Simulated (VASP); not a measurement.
# InSi7O15 (a cell with a defect) in VASP: notebook

The runs below take InSi7O15 (a cell with a defect) through single point, with PBE.

Program: VASP 6.6.1. These are calculated values, not measurements. Logs are shortened: lines on timing, memory, paths and dates and some standing lists are left out, and cuts for length are marked.

## 1. The cell of the first run

The cell holds a defect, 23 atoms: a = 8.726 Å, b = 8.726 Å, c = 7.186 Å, α = 65.69°, β = 65.69°, γ = 48.63°.

## 2. Single point, PBE

INCAR reads:

```
PREC = Accurate
ENCUT = 520
EDIFF = 1E-6
ISMEAR = -1
SIGMA = 0.01
LREAL = F
LASPH = T
NELM = 120
ALGO = Normal
ISIF = 2
LWAVE = F
LCHARG = F
GGA = PE
NBANDS = 82
NELECT = 130.0
GGA_COMPAT = F
```

KPOINTS reads:

```
Automatic mesh
0
Gamma
  1 1 1
  0.25 0.25 0.25
```

POSCAR reads:

```
InSi7O15
1.0
    0.0000000000      5.0813926900      7.0944098900
    5.0813926900      0.0000000000      7.0944098900
    5.0813926900      5.0813926900      0.0000000000
Si In O
7 1 15
Direct
    0.2489337096      0.2450030275      0.4555703167
    0.7282607424      0.7535173401      0.9468567701
   -0.0565488825      0.7162006155      0.2299529780
    0.5770675160      0.1588010254      0.6104474066
    0.4059492431      0.8501014137      0.3431863620
    0.9517967756      0.3055443906      0.9033173208
   -0.0012614482      0.0047184632      0.3240539732
    0.6018800810      0.4370749539      0.7016937555
    0.1219190827      0.2204113857      0.6911225696
    0.5190359694      0.7894393532      0.1129134658
    0.9456660198      0.8705096596      0.2846598725
    0.4482006491      0.2282606427      0.4450583318
    0.8326180153      0.8015086966      1.0488148761
    0.2022060786      0.8440824247      0.4314618334
    0.7432247465      0.3337679895      0.9264258950
    0.0554721658      0.1306084550      0.1045191523
    0.5777857455      0.6876756473      0.4914657506
    0.3208632957      0.0856635594      0.3280006084
    0.9045042287      0.5210422697      0.9023062078
    0.4454721409      0.3226558994      0.7605033341
    0.7864093413      0.1605160387      0.4770126529
    0.0845800443      0.4784903056      0.3236441165
    0.6700950545      0.9171134390      0.7287779355
```

Potentials or basis: VASP PAW PBE potentials, release 64 (Si, In_d, O).

Command:

```
$ cat potpaw_PBE.64/Si/POTCAR potpaw_PBE.64/In_d/POTCAR potpaw_PBE.64/O/POTCAR > POTCAR
$ mpirun -np 1 vasp_std > vasp.out
```

OUTCAR:

```text
PREC = Accurate
   ENCUT = 520
   EDIFF = 1E-6
   ISMEAR = -1
   LREAL = F
   LASPH = T
   NELM = 120
   ISIF = 2
   GGA = PE
   NELECT = 130.0

 ion  position               nearest neighbor table
   1  0.249  0.245  0.456-  18 1.61   9 1.62  12 1.62  22 1.67   4 3.02   5 3.09
   2  0.728  0.754  0.947-  19 1.61  23 1.61  10 1.62  13 1.69   5 3.00   4 3.08   3 3.09   6 3.10

   3  0.943  0.716  0.230-  22 1.56  11 1.56  13 1.57   2 3.09
   4  0.577  0.159  0.610-  20 1.61  12 1.63  23 1.63  21 1.68   8 2.91   7 3.01   1 3.02   2 3.08

   5  0.406  0.850  0.343-  18 1.63  17 1.63  10 1.64  14 1.65   7 2.89   2 3.00   1 3.09   8 3.22

   6  0.952  0.306  0.903-  15 1.61  19 1.63  16 1.64   9 1.64   7 3.04   2 3.10   8 3.22
   7  0.999  0.005  0.324-  16 1.61  14 1.63  21 1.65  11 1.66   5 2.89   4 3.01   6 3.04
   8  0.602  0.437  0.702-  15 1.98  20 2.00  17 2.01  21 2.64   4 2.91   6 3.22   5 3.22
   9  0.122  0.220  0.691-   1 1.62   6 1.64
  10  0.519  0.789  0.113-   2 1.62   5 1.64
  11  0.946  0.871  0.285-   3 1.56   7 1.66
  12  0.448  0.228  0.445-   1 1.62   4 1.63
  13  0.833  0.802  0.049-   3 1.57   2 1.69
  14  0.202  0.844  0.431-   7 1.63   5 1.65
  15  0.743  0.334  0.926-   6 1.61   8 1.98
  16  0.055  0.131  0.105-   7 1.61   6 1.64
  17  0.578  0.688  0.491-   5 1.63   8 2.01
  18  0.321  0.086  0.328-   1 1.61   5 1.63
  19  0.905  0.521  0.902-   2 1.61   6 1.63
  20  0.445  0.323  0.761-   4 1.61   8 2.00
  21  0.786  0.161  0.477-   7 1.65   4 1.68   8 2.64
  22  0.085  0.478  0.324-   3 1.56   1 1.67
  23  0.670  0.917  0.729-   2 1.61   4 1.63

  LATTYP: Found a body centered tetragonal cell.
 ALAT       =     7.1861744579
 C/A-ratio  =     1.9744608015

  Lattice vectors:

 A1 = (  -5.0813926900,   0.0000000000,   7.0944098900)
 A2 = (   5.0813926900,   0.0000000000,   7.0944098900)
 A3 = (   0.0000000000,   5.0813926900,  -7.0944098900)

Analysis of symmetry for initial positions (statically):
=====================================================================
 Subroutine PRICEL returns:
 Original cell was already a primitive cell.

 Routine SETGRP: Setting up the symmetry group for a
 body centered tetragonal supercell.

 Subroutine GETGRP returns: Found  1 space group operations
 (whereof  1 operations were pure point group operations)
 out of a pool of 16 trial point group operations.

The static configuration has the point symmetry C_1 .

Analysis of symmetry for dynamics (positions and initial velocities):
=====================================================================
 Subroutine PRICEL returns:
 Original cell was already a primitive cell.

 Routine SETGRP: Setting up the symmetry group for a
 body centered tetragonal supercell.

 Subroutine GETGRP returns: Found  1 space group operations
 (whereof  1 operations were pure point group operations)
 out of a pool of 16 trial point group operations.

The dynamic configuration has the point symmetry C_1 .

 Subroutine INISYM returns: Found  1 space group operations
 (whereof  1 operations are pure point group operations),
 and found     1 'primitive' translations

----------------------------------------------------------------------------------------

                                     Primitive cell

  volume of cell :     366.3632

  direct lattice vectors                    reciprocal lattice vectors
     0.000000000  5.081392690  7.094409890    -0.098398221  0.098398221  0.070478025
     5.081392690  0.000000000  7.094409890     0.098398221 -0.098398221  0.070478025
     5.081392690  5.081392690  0.000000000     0.098398221  0.098398221 -0.070478025

  length of vectors
     8.726465685  8.726465685  7.186174458     0.155985806  0.155985806  0.155985806

  position of ions in fractional coordinates (direct lattice)
     0.248933710  0.245003027  0.455570317
     0.728260742  0.753517340  0.946856770
     0.943451117  0.716200616  0.229952978
     0.577067516  0.158801025  0.610447407
     0.405949243  0.850101414  0.343186362
     0.951796776  0.305544391  0.903317321
[... 15 lines left out ...]
     0.084580044  0.478490306  0.323644116
     0.670095055  0.917113439  0.728777935

  ion indices of the primitive-cell ions
   primitive index   ion index
                 1           1
                 2           2
                 3           3
                 4           4
                 5           5
                 6           6
[... 15 lines left out ...]
                22          22
                23          23

----------------------------------------------------------------------------------------

 KPOINTS: Automatic mesh

Automatic generation of k-mesh.
 Grid dimensions read from file:
 generate k-points for:    1    1    1

 Generating k-lattice:

  Cartesian coordinates                     Fractional coordinates (reciprocal lattice)
    -0.098398221  0.098398221  0.070478025     1.000000000  0.000000000  0.000000000
     0.098398221 -0.098398221  0.070478025     0.000000000  1.000000000  0.000000000
     0.098398221  0.098398221 -0.070478025    -0.000000000 -0.000000000  1.000000000

  Length of vectors
     0.155985806  0.155985806  0.155985806

  Shift w.r.t. Gamma in fractional coordinates (k-lattice)
     0.250000000  0.250000000  0.250000000

 Subroutine IBZKPT returns following result:
 ===========================================

 Found      4 irreducible k-points:

 Following reciprocal coordinates:
            Coordinates               Weight
  0.250000  0.250000  0.250000      2.000000
  0.250000 -0.000000  0.000000      2.000000
 -0.000000 -0.000000 -0.250000      2.000000
 -0.000000  0.250000  0.000000      2.000000
   k-points           NKPTS =      4   k-points in BZ     NKDIM =      4   number of bands    NBANDS=     82
   number of dos      NEDOS =    301   number of ions     NIONS =     23
   total plane-waves  NPLWV = 264600
   dimension x,y,z NGX =    70 NGY =   70 NGZ =   54
   dimension x,y,z NGXF=   140 NGYF=  140 NGZF=  108
   ions per type =               7   1  15
   NGX,Y,Z   is equivalent  to a cutoff of  13.34, 13.34, 12.49 a.u.
   NGXF,Y,Z  is equivalent  to a cutoff of  26.67, 26.67, 24.98 a.u.
 SYSTEM =  unknown system
   PREC   = accura    normal or accurate (medium, high low for compatibility)
   ISTART =      0    job   : 0-new  1-cont  2-samecut
   ICHARG =      2    charge: 1-file 2-atom 10-const
   ISPIN  =      1    spin polarized calculation?
   LNONCOLLINEAR =      F non collinear calculations
   LSORBIT =      F    spin-orbit coupling
   LASPH  =      T    aspherical Exc in radial PAW
   ENCUT  =  520.0 eV  38.22 Ry    6.18 a.u.  16.23 16.23 13.36*2*pi/ulx,y,z
   NELM   =    120;   NELMIN=  2; NELMDL= -5     # of ELM steps
   EDIFF  = 0.1E-05   stopping-criterion for ELM
   LREAL  =      F    real-space projection
   EDIFFG = 0.1E-04   stopping-criterion for IOM
   NSW    =      0    number of steps for IOM
   IBRION =     -1    ionic relax: 0-MD 1-quasi-New 2-CG
   NFREE  =      0    steps in history (QN), initial steepest desc. (CG)
   ISIF   =      2    stress and relaxation
   ISYM   =      2    0-nonsym 1-usesym 2-fastsym
   POTIM  = 0.5000    time-step for ionic-motion
   TEBEG  =    0.0;   TEEND  =   0.0 temperature during run
   PSTRESS=    0.0 pullay stress
   NELECT =     130.0000    total number of electrons
   NUPDOWN=      -1.0000    fix difference up-down
   EMIN   =  10.00;   EMAX   =-10.00  energy-range for DOS
   EFERMI =   0.00;   METHOD = LEGACY
   ISMEAR =    -1;   SIGMA  =   0.01  broadening in eV -4-tet -1-fermi 0-gaus
   EFERMI_NEDOS =   21; number of points for ismear=-14 and -15
   IALGO  =     38    algorithm
   IMIX   =      4    mixing-type and parameters
     AMIX     =   0.40;   BMIX     =  1.00
     AMIX_MAG =   1.60;   BMIX_MAG =  1.00
  volume/ion in A,a.u.               =      15.93       107.49
  Fermi-wavevector in a.u.,A,eV,Ry     =   1.159005  2.190202 18.276609  1.343293
  Thomas-Fermi vector in A             =   2.295602
   LORBIT       =      0    0 simple, 1 ext, 2 COOP (PROOUT), +10 PAW based schemes
   GGA     = PE    functional components
   LHFCALC =     F    Hartree Fock is set to
   AEXX    =    0.0000 exact exchange contribution
   IVDW    =     0    specifies the selected vdW correction
   LEPSILON=     F    determine dielectric tensor
   LRPA    =     F    only Hartree local field effects (RPA)
 non-spin polarized calculation
  energy-cutoff  :      520.00
  volume of cell :      366.36
 maximum number of plane-waves:      9873
 NGX is ok and might be reduce to    70
   NGX = 33   NGY = 33   NGZ = 27

 number of electron     129.9999996 magnetization

 Free energy of the ion-electron system (eV)
  ---------------------------------------------------
  ext. energy  EPLUGINS =         0.00000000
  ---------------------------------------------------
  free energy    TOTEN  =      -174.50591112 eV

  energy without entropy =     -174.50591112  energy(sigma->0) =     -174.50591112

 E-fermi :   0.3462     XC(G=0):  -8.0762

 val. band max:        0.0276340212   @ k =  -0.0000   0.2500   0.0000
 cond. band min:       3.7861997143   @ k =  -0.0000  -0.0000  -0.2500
 fundamental gap:      3.7585656930
 Fermi energy:         0.3461721458

 k-point     1 :       0.2500    0.2500    0.2500
  band No.  band energies     occupation
      1     -19.7280      2.00000
      2     -19.1827      2.00000
      3     -19.0209      2.00000
      4     -18.6702      2.00000
      5     -18.4733      2.00000
      6     -18.3309      2.00000
[... 69 lines left out ...]
     76       9.1247      0.00000
     77       9.2742      0.00000

 k-point     2 :       0.2500   -0.0000    0.0000
  band No.  band energies     occupation
      1     -19.7367      2.00000
      2     -19.0989      2.00000
      3     -19.0627      2.00000
      4     -18.7396      2.00000
      5     -18.4731      2.00000
      6     -18.3337      2.00000
[... 69 lines left out ...]
     76       9.1469      0.00000
     77       9.2053      0.00000

 k-point     3 :      -0.0000   -0.0000   -0.2500
  band No.  band energies     occupation
      1     -19.7391      2.00000
      2     -19.1048      2.00000
      3     -19.0399      2.00000
      4     -18.7602      2.00000
      5     -18.4755      2.00000
      6     -18.3266      2.00000
[... 69 lines left out ...]
     76       9.1314      0.00000
     77       9.3102      0.00000

 k-point     4 :      -0.0000    0.2500    0.0000
  band No.  band energies     occupation
      1     -19.7314      2.00000
      2     -19.1731      2.00000
      3     -19.0174      2.00000
      4     -18.6717      2.00000
      5     -18.4852      2.00000
      6     -18.3322      2.00000
[... 69 lines left out ...]
     76       9.0930      0.00000
     77       9.1640      0.00000
 [bands above 77 left out]

------------------------ aborting loop because EDIFF is reached ----------------------------------------

  FORCE on cell =-STRESS in cart. coord.  units (eV):
  Direction    XX          YY          ZZ          XY          YZ          ZX
  --------------------------------------------------------------------------------------
  -------------------------------------------------------------------------------------
  Total       -6.7619260     -3.7249288     -3.6619263      0.5088385     -0.5058929      1.0864789
  in kB      -29.5712175    -16.2898380    -16.0143161      2.2252497     -2.2123680      4.7513835
  external PRESSURE =     -20.6251239 kB  Pullay stress =       0.0000000 kB

 VOLUME and BASIS-vectors are now :
 -----------------------------------------------------------------------------
  energy-cutoff  :      520.00
  volume of cell :      366.36
      direct lattice vectors                 reciprocal lattice vectors
     0.000000000  5.081392690  7.094409890    -0.098398221  0.098398221  0.070478025
     5.081392690  0.000000000  7.094409890     0.098398221 -0.098398221  0.070478025
     5.081392690  5.081392690  0.000000000     0.098398221  0.098398221 -0.070478025

 POSITION                                       TOTAL-FORCE (eV/Angst)
 -----------------------------------------------------------------------------------
      3.55989      3.57986      3.50419        -0.004498     -0.072055      0.026710
      8.64027      8.51193     10.51234        -0.010276     -0.005943      0.030581
      4.80778      5.96253     11.77425        -0.003538      0.014283      0.010471
      3.90885      6.03423      5.22055        -0.061938     -0.015707      0.000137
      6.06356      3.80665      8.91094        -0.017262     -0.065350     -0.015880
      6.14270      9.42656      8.92009        -0.018965      0.058553      0.050815
[... 15 lines left out ...]
      4.07596      2.07435      3.99465        -0.001931      0.054637     -0.024922
      8.36342      7.10822     11.26031         0.020116     -0.008827      0.007078
 -----------------------------------------------------------------------------------
    total drift:                               -0.000032      0.000046      0.001333

  FREE ENERGIE OF THE ION-ELECTRON SYSTEM (eV)
  ---------------------------------------------------
  free  energy   TOTEN  =      -174.5059111183 eV

  energy  without entropy=     -174.5059111183  energy(sigma->0) =     -174.50591112
```

Wall time 2.8 min (1 thread of Intel Xeon 8481C, shared host); peak memory 0.63 GiB.

What came out:

```yaml
Free_energy: -174.5059 eV
Largest_force: 0.080 eV/Å
```

Forces on the atoms (eV/Å):
```
Si  -0.004 -0.072  0.027
Si  -0.010 -0.006  0.031
Si  -0.004  0.014  0.010
Si  -0.062 -0.016  0.000
Si  -0.017 -0.065 -0.016
Si  -0.019  0.059  0.051
Si  -0.024  0.003 -0.055
In  -0.002 -0.017  0.006
O    0.014 -0.002  0.002
O    0.032 -0.002 -0.011
O    0.017  0.007  0.043
O    0.004  0.022 -0.007
O   -0.021 -0.031 -0.025
O    0.012  0.013 -0.001
O    0.024 -0.001 -0.033
O    0.004 -0.027  0.006
O   -0.006  0.058  0.039
O   -0.018  0.019 -0.019
O   -0.021  0.002  0.002
O    0.068 -0.010 -0.032
O    0.014  0.006 -0.002
O   -0.002  0.055 -0.025
O    0.020 -0.009  0.007
```

Caveat: the cell carries a net charge on a neutralising background, which shifts energy and pressure; the cell is charged against a uniform background, so pressure and absolute levels hang on convention; spin-orbit coupling is left out, which moves the levels of the heavy elements.

[end of part 1 of 2]
